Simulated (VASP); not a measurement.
# WSe2 (P6_3/mmc) in VASP: notebook

WSe2 is run at these levels: PBE; tasks: single point.

Program: VASP 6.6.1. These are calculated values, not measurements. Logs are shortened: lines on timing, memory, paths and dates and some standing lists are left out, and cuts for length are marked.

### 1 The cell of the first run

Symmetry: P6_3/mmc, No. 194, hexagonal system. Conventional cell: a = 3.255 Å, b = 3.255 Å, c = 15.477 Å, α = 90.00°, β = 90.00°, γ = 120.00°. Within 3.3 Å of W (site symmetry -6m2) lie 6 Se at 2.54 Å and 6 W at 3.25 Å. Within 3.5 Å of Se (site symmetry 3m) lie 3 W at 2.54 Å and 7 Se at 3.25 to 3.41 Å.

### 2 Single point, PBE (biaxial strain in the a-b plane: -2.0 %, then relaxed in part)

INCAR

```
SYSTEM = WSe2
ALGO = Normal
EDIFF = 1E-6
ENCUT = 520
GGA = PE
ISIF = 2
ISMEAR = 0
LASPH = .True.
LCHARG = .False.
LREAL = .False.
LWAVE = .False.
NBANDS = 35
NELM = 100
PREC = Accurate
SIGMA = 0.02
```

KPOINTS

```
k-points
0
Gamma
  12 12 2
  0 0 0
```

POSCAR

```
WSe2
1.0
    3.2545669457      0.0000000000      0.0000000000
   -1.6272834729      2.8185376533      0.0000000000
    0.0000000000      0.0000000000     15.4765381010
W Se
2 4
Direct
    0.6666666667      0.3333333333      0.7500000000
    0.3333333333      0.6666666667      0.2500000000
    0.3333333333      0.6666666667      0.8600514752
    0.6666666667      0.3333333333      0.3600514752
    0.3333333333      0.6666666667      0.6399485248
    0.6666666667      0.3333333333      0.1399485248
```

Potentials or basis: VASP PAW PBE potentials, release 64 (W_sv, Se).

Run with:

```
> cat potpaw_PBE.64/W_sv/POTCAR potpaw_PBE.64/Se/POTCAR > POTCAR
> mpirun -np 1 vasp_std > vasp.out
```

OUTCAR:

```text
SYSTEM = WSe2
   EDIFF = 1E-6
   ENCUT = 520
   GGA = PE
   ISIF = 2
   ISMEAR = 0
   LASPH = .True.
   LREAL = .False.
   NELM = 100
   PREC = Accurate

 ion  position               nearest neighbor table
   1  0.667  0.333  0.750-   3 2.54   5 2.54   3 2.54   5 2.54   3 2.54   5 2.54
   2  0.333  0.667  0.250-   4 2.54   6 2.54   4 2.54   6 2.54   4 2.54   6 2.54
   3  0.333  0.667  0.860-   1 2.54   1 2.54   1 2.54
   4  0.667  0.333  0.360-   2 2.54   2 2.54   2 2.54
   5  0.333  0.667  0.640-   1 2.54   1 2.54   1 2.54
   6  0.667  0.333  0.140-   2 2.54   2 2.54   2 2.54

  LATTYP: Found a hexagonal cell.
 ALAT       =     3.2545669457
 C/A-ratio  =     4.7553294675

  Lattice vectors:

 A1 = (   3.2545669457,   0.0000000000,   0.0000000000)
 A2 = (  -1.6272834729,   2.8185376533,   0.0000000000)
 A3 = (   0.0000000000,   0.0000000000,  15.4765381010)

Analysis of symmetry for initial positions (statically):
=====================================================================
 Subroutine PRICEL returns:
 Original cell was already a primitive cell.

 Routine SETGRP: Setting up the symmetry group for a
 hexagonal supercell.

 Subroutine GETGRP returns: Found 24 space group operations
 (whereof 12 operations were pure point group operations)
 out of a pool of 24 trial point group operations.

The static configuration has the point symmetry D_3d.
 The point group associated with its full space group is D_6h.

Analysis of symmetry for dynamics (positions and initial velocities):
=====================================================================
 Subroutine PRICEL returns:
 Original cell was already a primitive cell.

 Routine SETGRP: Setting up the symmetry group for a
 hexagonal supercell.

 Subroutine GETGRP returns: Found 24 space group operations
 (whereof 12 operations were pure point group operations)
 out of a pool of 24 trial point group operations.

The dynamic configuration has the point symmetry D_3d.
 The point group associated with its full space group is D_6h.

 Subroutine INISYM returns: Found 24 space group operations
 (whereof 12 operations are pure point group operations),
 and found     1 'primitive' translations

----------------------------------------------------------------------------------------

                                     Primitive cell

  volume of cell :     141.9681

  direct lattice vectors                    reciprocal lattice vectors
     3.254566946  0.000000000  0.000000000     0.307260541  0.177396956  0.000000000
    -1.627283473  2.818537653  0.000000000     0.000000000  0.354793912  0.000000000
     0.000000000  0.000000000 15.476538101     0.000000000  0.000000000  0.064613933

  length of vectors
     3.254566946  3.254566946 15.476538101     0.354793912  0.354793912  0.064613933

  position of ions in fractional coordinates (direct lattice)
     0.666666667  0.333333333  0.750000000
     0.333333333  0.666666667  0.250000000
     0.333333333  0.666666667  0.860051475
     0.666666667  0.333333333  0.360051475
     0.333333333  0.666666667  0.639948525
     0.666666667  0.333333333  0.139948525

  ion indices of the primitive-cell ions
   primitive index   ion index
                 1           1
                 2           2
                 3           3
                 4           4
                 5           5
                 6           6

----------------------------------------------------------------------------------------

 KPOINTS: k-points

Automatic generation of k-mesh.
 Grid dimensions read from file:
 generate k-points for:   12   12    2

 Generating k-lattice:

  Cartesian coordinates                     Fractional coordinates (reciprocal lattice)
     0.025605045  0.014783080  0.000000000     0.083333333 -0.000000000  0.000000000
     0.000000000  0.029566159  0.000000000     0.000000000  0.083333333  0.000000000
     0.000000000  0.000000000  0.032306967     0.000000000  0.000000000  0.500000000

  Length of vectors
     0.029566159  0.029566159  0.032306967

  Shift w.r.t. Gamma in fractional coordinates (k-lattice)
     0.000000000  0.000000000  0.000000000

 Subroutine IBZKPT returns following result:
 ===========================================

 Found     38 irreducible k-points:

 Following reciprocal coordinates:
            Coordinates               Weight
  0.000000  0.000000  0.000000      1.000000
  0.083333 -0.000000  0.000000      6.000000
  0.166667  0.000000  0.000000      6.000000
  0.250000  0.000000  0.000000      6.000000
  0.333333  0.000000  0.000000      6.000000
  0.416667  0.000000  0.000000      6.000000
[... 16 lines left out ...]
  0.250000  0.000000  0.500000      6.000000
  0.333333  0.000000  0.500000      6.000000
 [... further k-points ...]
   k-points           NKPTS =     38   k-points in BZ     NKDIM =     38   number of bands    NBANDS=     35
   number of dos      NEDOS =    301   number of ions     NIONS =      6
   total plane-waves  NPLWV =  69120
   dimension x,y,z NGX =    24 NGY =   24 NGZ =  120
   dimension x,y,z NGXF=    48 NGYF=   48 NGZF=  240
   ions per type =               2   4
   NGX,Y,Z   is equivalent  to a cutoff of  12.26, 12.26, 12.89 a.u.
   NGXF,Y,Z  is equivalent  to a cutoff of  24.52, 24.52, 25.78 a.u.
 SYSTEM =  WSe2
   PREC   = accura    normal or accurate (medium, high low for compatibility)
   ISTART =      0    job   : 0-new  1-cont  2-samecut
   ICHARG =      2    charge: 1-file 2-atom 10-const
   ISPIN  =      1    spin polarized calculation?
   LNONCOLLINEAR =      F non collinear calculations
   LSORBIT =      F    spin-orbit coupling
   LASPH  =      T    aspherical Exc in radial PAW
   ENCUT  =  520.0 eV  38.22 Ry    6.18 a.u.   6.05  6.05 28.78*2*pi/ulx,y,z
   NELM   =    100;   NELMIN=  2; NELMDL= -5     # of ELM steps
   EDIFF  = 0.1E-05   stopping-criterion for ELM
   LREAL  =      F    real-space projection
   EDIFFG = 0.1E-04   stopping-criterion for IOM
   NSW    =      0    number of steps for IOM
   IBRION =     -1    ionic relax: 0-MD 1-quasi-New 2-CG
   NFREE  =      0    steps in history (QN), initial steepest desc. (CG)
   ISIF   =      2    stress and relaxation
   ISYM   =      2    0-nonsym 1-usesym 2-fastsym
   POTIM  = 0.5000    time-step for ionic-motion
   TEBEG  =    0.0;   TEEND  =   0.0 temperature during run
   PSTRESS=    0.0 pullay stress
   NELECT =      52.0000    total number of electrons
   NUPDOWN=      -1.0000    fix difference up-down
   EMIN   =  10.00;   EMAX   =-10.00  energy-range for DOS
   EFERMI =   0.00;   METHOD = LEGACY
   ISMEAR =     0;   SIGMA  =   0.02  broadening in eV -4-tet -1-fermi 0-gaus
   EFERMI_NEDOS =   21; number of points for ismear=-14 and -15
   IALGO  =     38    algorithm
   IMIX   =      4    mixing-type and parameters
     AMIX     =   0.40;   BMIX     =  1.00
     AMIX_MAG =   1.60;   BMIX_MAG =  1.00
  volume/ion in A,a.u.               =      23.66       159.67
  Fermi-wavevector in a.u.,A,eV,Ry     =   1.171329  2.213491 18.667359  1.372012
  Thomas-Fermi vector in A             =   2.307775
   LORBIT       =      0    0 simple, 1 ext, 2 COOP (PROOUT), +10 PAW based schemes
   GGA     = PE    functional components
   LHFCALC =     F    Hartree Fock is set to
   AEXX    =    0.0000 exact exchange contribution
   IVDW    =     0    specifies the selected vdW correction
   LEPSILON=     F    determine dielectric tensor
   LRPA    =     F    only Hartree local field effects (RPA)
 non-spin polarized calculation
 Gauss-broadening in eV      SIGMA  =   0.02
  energy-cutoff  :      520.00
  volume of cell :      141.97
 maximum number of plane-waves:      3870
   NGX = 13   NGY = 13   NGZ = 57

 number of electron      52.0000005 magnetization

 Free energy of the ion-electron system (eV)
  ---------------------------------------------------
  ext. energy  EPLUGINS =         0.00000000
  ---------------------------------------------------
  free energy    TOTEN  =       -43.18192086 eV

  energy without entropy =      -43.18192086  energy(sigma->0) =      -43.18192086

 E-fermi :   4.6655     XC(G=0):  -9.6186

 val. band max:        4.4154895947   @ k =   0.3333   0.3333   0.0000
 cond. band min:       5.7810996551   @ k =   0.1667   0.1667   0.0000
 fundamental gap:      1.3656100604
 Fermi energy:         4.6655146332

 k-point     1 :       0.0000    0.0000    0.0000
  band No.  band energies     occupation
      1     -69.6223      2.00000
      2     -69.6223      2.00000
      3     -33.8865      2.00000
      4     -33.8865      2.00000
      5     -33.7196      2.00000
      6     -33.7196      2.00000
[... 27 lines left out ...]
     34       7.5928      0.00000
     35       8.8823      0.00000

 k-point     2 :       0.0833   -0.0000    0.0000
  band No.  band energies     occupation
      1     -69.6215      2.00000
      2     -69.6215      2.00000
      3     -33.8832      2.00000
      4     -33.8832      2.00000
      5     -33.7372      2.00000
      6     -33.7371      2.00000
[... 27 lines left out ...]
     34       7.6486      0.00000
     35       9.4197      0.00000

 k-point     3 :       0.1667    0.0000    0.0000
  band No.  band energies     occupation
      1     -69.6193      2.00000
      2     -69.6193      2.00000
      3     -33.8741      2.00000
      4     -33.8741      2.00000
      5     -33.7848      2.00000
      6     -33.7848      2.00000
[... 27 lines left out ...]
     34       8.0476      0.00000
     35      10.0329      0.00000
[... 723 lines left out ...]
 k-point    23 :       0.2500    0.0000    0.5000
  band No.  band energies     occupation
      1     -69.6163      2.00000
      2     -69.6163      2.00000
      3     -33.8618      2.00000
      4     -33.8618      2.00000
      5     -33.8492      2.00000
      6     -33.8492      2.00000
[... 27 lines left out ...]
     34       8.4122      0.00000
     35      10.6366      0.00000

 k-point    24 :       0.3333    0.0000    0.5000
  band No.  band energies     occupation
      1     -69.6133      2.00000
      2     -69.6133      2.00000
      3     -33.9128      2.00000
      4     -33.9128      2.00000
      5     -33.8494      2.00000
      6     -33.8494      2.00000
[... 27 lines left out ...]
     34       8.6581      0.00000
     35      10.4170      0.00000

 [... further k-points ...]

------------------------ aborting loop because EDIFF is reached ----------------------------------------

  FORCE on cell =-STRESS in cart. coord.  units (eV):
  Direction    XX          YY          ZZ          XY          YZ          ZX
  --------------------------------------------------------------------------------------
  -------------------------------------------------------------------------------------
  Total        3.7326007      3.7326007      0.3081602     -0.0000000     -0.0000000      0.0000000
  in kB       42.1241593     42.1241593      3.4777329     -0.0000000     -0.0000000      0.0000000
  external PRESSURE =      29.2420172 kB  Pullay stress =       0.0000000 kB

 VOLUME and BASIS-vectors are now :
 -----------------------------------------------------------------------------
  energy-cutoff  :      520.00
  volume of cell :      141.97
      direct lattice vectors                 reciprocal lattice vectors
     3.254566946  0.000000000  0.000000000     0.307260541  0.177396956  0.000000000
    -1.627283473  2.818537653  0.000000000     0.000000000  0.354793912  0.000000000
     0.000000000  0.000000000 15.476538101     0.000000000  0.000000000  0.064613933

 POSITION                                       TOTAL-FORCE (eV/Angst)
 -----------------------------------------------------------------------------------
      1.62728      0.93951     11.60740         0.000000      0.000000     -0.000000
     -0.00000      1.87903      3.86913        -0.000000     -0.000000     -0.000000
     -0.00000      1.87903     13.31062        -0.000000      0.000000      0.047311
      1.62728      0.93951      5.57235         0.000000     -0.000000      0.047311
     -0.00000      1.87903      9.90419         0.000000      0.000000     -0.047311
      1.62728      0.93951      2.16592         0.000000      0.000000     -0.047311
 -----------------------------------------------------------------------------------
    total drift:                               -0.000000      0.000000     -0.000000

  FREE ENERGIE OF THE ION-ELECTRON SYSTEM (eV)
  ---------------------------------------------------
  free  energy   TOTEN  =       -43.1819208594 eV

  energy  without entropy=      -43.1819208594  energy(sigma->0) =      -43.18192086
```

Run time: 3.9 min. Hardware: 1 thread of Oxide Virtual Turin-like, shared host; peak memory 0.3 GiB.

What came out:

```yaml
Free_energy: -43.1819 eV
Pressure: 2.9 GPa
Largest_force: 0.047 eV/Å
Band_gap_on_the_k_mesh: 1.37 eV (least direct gap 1.79 eV)
```

Forces in eV/Å, atoms in the order of the input:
```
W    0.000  0.000  0.000
W    0.000  0.000  0.000
Se   0.000  0.000  0.047
Se   0.000  0.000  0.047
Se   0.000  0.000 -0.047
Se   0.000  0.000 -0.047
```

Caveat: the cell differs from its parent crystal (biaxial strain in the a-b plane: -2.0 %, then relaxed in part); spin-orbit coupling is left out, which moves the levels of the heavy elements; this functional lacks dispersion, which binds layers or chains, so the pressure and a relaxed spacing across them are unreliable.

(Part 1 of 2 ends here.)
